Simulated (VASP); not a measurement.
# Al3N (Pm-3m) in VASP: further runs

Runs on Al3N. Level: PBE. Tasks: relaxation of cell and atoms.

Everything below comes from runs of VASP 6.6.1. Logs are shortened: lines on timing, memory, paths and dates and some standing lists are left out, and cuts for length are marked.

## Step 1: The cell of the first run

The structure is cubic, space group Pm-3m (No. 221). Conventional cell: a = 3.850 Å, b = 3.850 Å, c = 3.850 Å, α = 90.00°, β = 90.00°, γ = 90.00°. Al (site symmetry 4/mmm) has 2 N at 1.93 Å within 2.6 Å. Within 2.6 Å of N (site symmetry m-3m) lie 6 Al at 1.93 Å.

## Step 2: Relaxation of cell and atoms, PBE

INCAR

```
SYSTEM = Al3N
ALGO = Normal ; EDIFF = 1E-7
EDIFFG = -0.08 ; ENCUT = 600
GGA = PE ; GGA_COMPAT = .False.
IBRION = 2 ; ISIF = 3
ISMEAR = 0 ; LASPH = .True.
LCHARG = .False. ; LREAL = .False.
LWAVE = .False. ; NELM = 120
NELMIN = 4 ; NSW = 36
PREC = Accurate ; SIGMA = 0.2
```

KPOINTS

```
k-points
0
Gamma
  5 5 5
  0 0 0
```

POSCAR

```
Al3N
1.0
    3.8500000000      0.0000000000      0.0000000000
    0.0000000000      3.8500000000      0.0000000000
    0.0000000000      0.0000000000      3.8500000000
Al N
3 1
Direct
    0.5000000000      0.0000000000      0.0000000000
    0.0000000000      0.5000000000      0.0000000000
    0.0000000000      0.0000000000      0.5000000000
    0.0000000000      0.0000000000      0.0000000000
```

Potentials or basis: VASP PAW PBE potentials, release 64 (Al, N).

Run with:

```console
$ cat potpaw_PBE.64/Al/POTCAR potpaw_PBE.64/N/POTCAR > POTCAR
$ mpirun -np 1 vasp_std > vasp.out
```

OUTCAR:

```text
SYSTEM = Al3N
   EDIFF = 1E-7
   EDIFFG = -0.08
   ENCUT = 600
   GGA = PE
   IBRION = 2
   ISIF = 3
   ISMEAR = 0
   LASPH = .True.
   LREAL = .False.
   NELM = 120
   NELMIN = 4
   NSW = 36
   PREC = Accurate

 ion  position               nearest neighbor table
   1  0.500  0.000  0.000-   4 1.93   4 1.93   2 2.72   3 2.72   2 2.72   2 2.72   3 2.72   3 2.72
                             3 2.72   2 2.72
   2  0.000  0.500  0.000-   4 1.93   4 1.93   1 2.72   3 2.72   1 2.72   3 2.72   3 2.72   3 2.72
                             1 2.72   1 2.72
   3  0.000  0.000  0.500-   4 1.93   4 1.93   1 2.72   1 2.72   2 2.72   2 2.72   2 2.72   2 2.72
                             1 2.72   1 2.72
   4  0.000  0.000  0.000-   1 1.93   2 1.93   3 1.93   3 1.93   2 1.93   1 1.93

  LATTYP: Found a simple cubic cell.
 ALAT       =     3.8500000000

  Lattice vectors:

 A1 = (   3.8500000000,   0.0000000000,   0.0000000000)
 A2 = (   0.0000000000,   3.8500000000,   0.0000000000)
 A3 = (   0.0000000000,   0.0000000000,   3.8500000000)

Analysis of symmetry for initial positions (statically):
=====================================================================
 Subroutine PRICEL returns:
 Original cell was already a primitive cell.

 Routine SETGRP: Setting up the symmetry group for a
 simple cubic supercell.

 Subroutine GETGRP returns: Found 48 space group operations
 (whereof 48 operations were pure point group operations)
 out of a pool of 48 trial point group operations.

The static configuration has the point symmetry O_h .

Analysis of symmetry for dynamics (positions and initial velocities):
=====================================================================
 Subroutine PRICEL returns:
 Original cell was already a primitive cell.

 Routine SETGRP: Setting up the symmetry group for a
 simple cubic supercell.

 Subroutine GETGRP returns: Found 48 space group operations
 (whereof 48 operations were pure point group operations)
 out of a pool of 48 trial point group operations.

The dynamic configuration has the point symmetry O_h .

 Subroutine INISYM returns: Found 48 space group operations
 (whereof 48 operations are pure point group operations),
 and found     1 'primitive' translations

----------------------------------------------------------------------------------------

                                     Primitive cell

  volume of cell :      57.0666

  direct lattice vectors                    reciprocal lattice vectors
     3.850000000  0.000000000  0.000000000     0.259740260  0.000000000  0.000000000
     0.000000000  3.850000000  0.000000000     0.000000000  0.259740260  0.000000000
     0.000000000  0.000000000  3.850000000     0.000000000  0.000000000  0.259740260

  length of vectors
     3.850000000  3.850000000  3.850000000     0.259740260  0.259740260  0.259740260

  position of ions in fractional coordinates (direct lattice)
     0.500000000  0.000000000  0.000000000
     0.000000000  0.500000000  0.000000000
     0.000000000  0.000000000  0.500000000
     0.000000000  0.000000000  0.000000000

  ion indices of the primitive-cell ions
   primitive index   ion index
                 1           1
                 2           2
                 3           3
                 4           4

----------------------------------------------------------------------------------------

 KPOINTS: k-points

Automatic generation of k-mesh.
 Grid dimensions read from file:
 generate k-points for:    5    5    5

 Generating k-lattice:

  Cartesian coordinates                     Fractional coordinates (reciprocal lattice)
     0.051948052  0.000000000  0.000000000     0.200000000  0.000000000  0.000000000
     0.000000000  0.051948052  0.000000000     0.000000000  0.200000000  0.000000000
     0.000000000  0.000000000  0.051948052     0.000000000  0.000000000  0.200000000

  Length of vectors
     0.051948052  0.051948052  0.051948052

  Shift w.r.t. Gamma in fractional coordinates (k-lattice)
     0.000000000  0.000000000  0.000000000

 Subroutine IBZKPT returns following result:
 ===========================================

 Found     10 irreducible k-points:

 Following reciprocal coordinates:
            Coordinates               Weight
  0.000000  0.000000  0.000000      1.000000
  0.200000  0.000000  0.000000      6.000000
  0.400000  0.000000  0.000000      6.000000
  0.200000  0.200000  0.000000     12.000000
  0.400000  0.200000  0.000000     24.000000
  0.400000  0.400000  0.000000     12.000000
  0.200000  0.200000  0.200000      8.000000
  0.400000  0.200000  0.200000     24.000000
  0.400000  0.400000  0.200000     24.000000
  0.400000  0.400000  0.400000      8.000000
   k-points           NKPTS =     10   k-points in BZ     NKDIM =     10   number of bands    NBANDS=     11
   number of dos      NEDOS =    301   number of ions     NIONS =      4
   total plane-waves  NPLWV =  32768
   dimension x,y,z NGX =    32 NGY =   32 NGZ =   32
   dimension x,y,z NGXF=    64 NGYF=   64 NGZF=   64
   ions per type =               3   1
   NGX,Y,Z   is equivalent  to a cutoff of  13.82, 13.82, 13.82 a.u.
   NGXF,Y,Z  is equivalent  to a cutoff of  27.64, 27.64, 27.64 a.u.
 SYSTEM =  Al3N
   PREC   = accura    normal or accurate (medium, high low for compatibility)
   ISTART =      0    job   : 0-new  1-cont  2-samecut
   ICHARG =      2    charge: 1-file 2-atom 10-const
   ISPIN  =      1    spin polarized calculation?
   LNONCOLLINEAR =      F non collinear calculations
   LSORBIT =      F    spin-orbit coupling
   LASPH  =      T    aspherical Exc in radial PAW
   ENCUT  =  600.0 eV  44.10 Ry    6.64 a.u.   7.69  7.69  7.69*2*pi/ulx,y,z
   NELM   =    120;   NELMIN=  4; NELMDL= -5     # of ELM steps
   EDIFF  = 0.1E-06   stopping-criterion for ELM
   LREAL  =      F    real-space projection
   EDIFFG = -.8E-01   stopping-criterion for IOM
   NSW    =     36    number of steps for IOM
   IBRION =      2    ionic relax: 0-MD 1-quasi-New 2-CG
   NFREE  =      1    steps in history (QN), initial steepest desc. (CG)
   ISIF   =      3    stress and relaxation
   ISYM   =      2    0-nonsym 1-usesym 2-fastsym
   POTIM  = 0.5000    time-step for ionic-motion
   TEBEG  =    0.0;   TEEND  =   0.0 temperature during run
   PSTRESS=    0.0 pullay stress
   NELECT =      14.0000    total number of electrons
   NUPDOWN=      -1.0000    fix difference up-down
   EMIN   =  10.00;   EMAX   =-10.00  energy-range for DOS
   EFERMI =   0.00;   METHOD = LEGACY
   ISMEAR =     0;   SIGMA  =   0.20  broadening in eV -4-tet -1-fermi 0-gaus
   EFERMI_NEDOS =   21; number of points for ismear=-14 and -15
   IALGO  =     38    algorithm
   IMIX   =      4    mixing-type and parameters
     AMIX     =   0.40;   BMIX     =  1.00
     AMIX_MAG =   1.60;   BMIX_MAG =  1.00
  volume/ion in A,a.u.               =      14.27        96.28
  Fermi-wavevector in a.u.,A,eV,Ry     =   1.024842  1.936670 14.290205  1.050300
  Thomas-Fermi vector in A             =   2.158650
   LORBIT       =      0    0 simple, 1 ext, 2 COOP (PROOUT), +10 PAW based schemes
   GGA     = PE    functional components
   LHFCALC =     F    Hartree Fock is set to
   AEXX    =    0.0000 exact exchange contribution
   IVDW    =     0    specifies the selected vdW correction
   LEPSILON=     F    determine dielectric tensor
   LRPA    =     F    only Hartree local field effects (RPA)
 conjugate gradient relaxation of ions
 non-spin polarized calculation
 Gauss-broadening in eV      SIGMA  =   0.20
  energy-cutoff  :      600.00
  volume of cell :       57.07
 maximum number of plane-waves:      1935
 NGX is ok and might be reduce to    32

--------------------------------------- Ionic step        1  -------------------------------------------

 number of electron      13.9999997 magnetization

 Free energy of the ion-electron system (eV)
  ---------------------------------------------------
  ext. energy  EPLUGINS =         0.00000000
  ---------------------------------------------------
  free energy    TOTEN  =       -17.76101016 eV

  energy without entropy =      -17.74126745  energy(sigma->0) =      -17.75113881

 E-fermi :   8.0076     XC(G=0): -10.1774

 val. band max:        7.4489885799   @ k =   0.2000   0.0000   0.0000
 cond. band min:       8.1264451742   @ k =   0.4000   0.4000   0.2000
 fundamental gap:      0.6774565942
 Fermi energy:         8.0076462129

 k-point     1 :       0.0000    0.0000    0.0000
  band No.  band energies     occupation
      1     -11.0295      2.00000
      2      -0.0476      2.00000
      3      -0.0476      2.00000
      4      -0.0476      2.00000
      5       1.2356      2.00000
      6       7.0599      2.00000
      7       7.0599      2.00000
      8      10.8303      0.00000
      9      10.8303      0.00000
     10      10.8303      0.00000
     11      13.6273      0.00000
[... 197 lines left out ...]
  energy  without entropy=      -17.9589262389  energy(sigma->0) =      -17.97636967

--------------------------------------- Ionic step        3  -------------------------------------------

 number of electron      14.0000002 magnetization

 Free energy of the ion-electron system (eV)
  ---------------------------------------------------
  ext. energy  EPLUGINS =         0.00000000
  ---------------------------------------------------
  free energy    TOTEN  =       -18.01813363 eV

  energy without entropy =      -17.99230760  energy(sigma->0) =      -18.00522062

 E-fermi :   6.5322     XC(G=0):  -9.7305

 val. band max:        6.3076971929   @ k =   0.4000   0.2000   0.0000
 cond. band min:       6.6044279568   @ k =   0.4000   0.4000   0.2000
 fundamental gap:      0.2967307639
 Fermi energy:         6.5321875308

 k-point     1 :       0.0000    0.0000    0.0000
  band No.  band energies     occupation
      1     -11.2475      2.00000
      2      -0.5383      2.00000
      3      -0.5383      2.00000
      4      -0.5383      2.00000
      5       0.3456      2.00000
      6       5.6577      2.00000
      7       5.6577      2.00000
      8       9.3905      0.00000
      9       9.3905      0.00000
     10       9.3905      0.00000
     11      12.4355      0.00000
[... 155 lines left out ...]
  FREE ENERGIE OF THE ION-ELECTRON SYSTEM (eV)
  ---------------------------------------------------
  free  energy   TOTEN  =       -18.0181336336 eV

  energy  without entropy=      -17.9923076037  energy(sigma->0) =      -18.00522062

 reached required accuracy - stopping structural energy minimisation
```

Wall time 21 s (1 thread of Intel Xeon 8481C, shared host); peak memory 0.17 GiB.

What came out:

| Item | Value |
| --- | --- |
| Free energy | -18.0181 eV |
| Relaxed volume | 16.07 Å³/atom |
| Relaxed cell | a = 4.006 Å, b = 4.006 Å, c = 4.006 Å, α = 90.00°, β = 90.00°, γ = 90.00° |
| Space group after relaxing (to 0.1 Å) | Pm-3m (No. 221) |
| Energy gained by relaxing | 64.3 meV/atom |
| Ionic steps | 3 |
| Pressure after relaxing | 0.0 GPa |
| Band gap on the k mesh | zero (bands 7 and 8 overlap by 0.41 eV) |

Step by step:
```csv
step,energy change (eV),largest force (eV/Å),pressure (GPa),volume (Å³)
1,0.0000,0.0000,12.73,57.07
2,-0.2328,0.0000,-2.84,66.95
3,-0.2571,0.0000,0.03,64.29
```

Final structure:
```
CELL_PARAMETERS angstrom
4.00608 0.00000 0.00000
0.00000 4.00608 0.00000
0.00000 0.00000 4.00608
ATOMIC_POSITIONS crystal
Al 0.50000 0.00000 0.00000
Al 0.00000 0.50000 0.00000
Al 0.00000 0.00000 0.50000
N 0.00000 0.00000 0.00000
```

Levels at points of the mesh, in eV from the Fermi level:
| k point | band 4 | band 5 | band 6 | band 7 | band 8 | band 9 | band 10 | band 11 |
| --- | --- | --- | --- | --- | --- | --- | --- | --- |
| (0.00, 0.00, 0.00) | -7.07 | -6.19 | -0.87 | -0.87 | 2.86 | 2.86 | 2.86 | 5.90 |

Caveat: semilocal functionals underestimate gaps, and a narrow one can read as zero.

## Step 3: Relaxation of cell and atoms, PBE

This run uses another cell than the first one, of 17.55 Å³/atom.

INCAR

```
SYSTEM = Al3N
PREC = Accurate ; ENCUT = 600
EDIFF = 1E-7 ; ISMEAR = 0
SIGMA = 0.2 ; LREAL = .FALSE.
LASPH = .TRUE. ; NELM = 120
ALGO = Normal ; ISIF = 3
LWAVE = .FALSE. ; LCHARG = .FALSE.
GGA = PE ; IBRION = 2
NSW = 36 ; EDIFFG = -0.08
GGA_COMPAT = .FALSE. ; NELMIN = 4
```

KPOINTS

```
Automatic mesh
0
G
  5 5 5
  0 0 0
```

POSCAR

```
Al3N
1.0
    4.1255345700      0.0000000000      0.0000000000
    0.0000000000      4.1255345700      0.0000000000
    0.0000000000      0.0000000000      4.1255345700
Al N
3 1
Direct
    0.0000000000      0.5000000000      0.5000000000
    0.5000000000      0.5000000000      0.0000000000
    0.5000000000      0.0000000000      0.5000000000
    0.0000000000      0.0000000000      0.0000000000
```

Potentials or basis: VASP PAW PBE potentials, release 64 (Al, N).

Run with:

```console
$ cat potpaw_PBE.64/Al/POTCAR potpaw_PBE.64/N/POTCAR > POTCAR
$ mpirun -np 1 vasp_std > vasp.out
```

Wall time 15 s (1 thread of Intel Xeon 8481C, shared host); peak memory 0.2 GiB.

It converged, with:

- Free energy: -16.4079 eV
- Relaxed volume: 14.39 Å³/atom
- Relaxed cell: a = 3.861 Å, b = 3.861 Å, c = 3.861 Å, α = 90.00°, β = 90.00°, γ = 90.00°
- Space group after relaxing (to 0.1 Å): Pm-3m (No. 221)
- Energy gained by relaxing: 149.0 meV/atom
- Ionic steps: 2
- Pressure after relaxing: -0.7 GPa
- Band gap on the k mesh: zero (bands 7 and 8 overlap by 2.33 eV)

The path:
| step | energy change (eV) | largest force (eV/Å) | pressure (GPa) | volume (Å³) |
| --- | --- | --- | --- | --- |
| 1 | 0.0000 | 0.0000 | -12.12 | 70.22 |
| 2 | -0.5959 | 0.0000 | -0.66 | 57.57 |

Final structure:
```
Al N
1.0
     3.86129    0.00000    0.00000
     0.00000    3.86129    0.00000
     0.00000    0.00000    3.86129
Al N
3 1
Direct
  0.00000 0.50000 0.50000
  0.50000 0.50000 0.00000
  0.50000 0.00000 0.50000
  0.00000 0.00000 0.00000
```

Levels at points of the mesh, in eV from the Fermi level:
```tsv
k point	band 3	band 4	band 5	band 6	band 7	band 8	band 9	band 10	band 11
(0.00, 0.00, 0.00)	-3.96	-3.96	-3.96	-0.47	-0.47	1.38	1.38	1.38	3.90
```

Caveat: the volume moved by over 15 % at a fixed basis, so the end points are rough.

The gap in the log of VASP goes by the Fermi energy; the results here count the filled bands.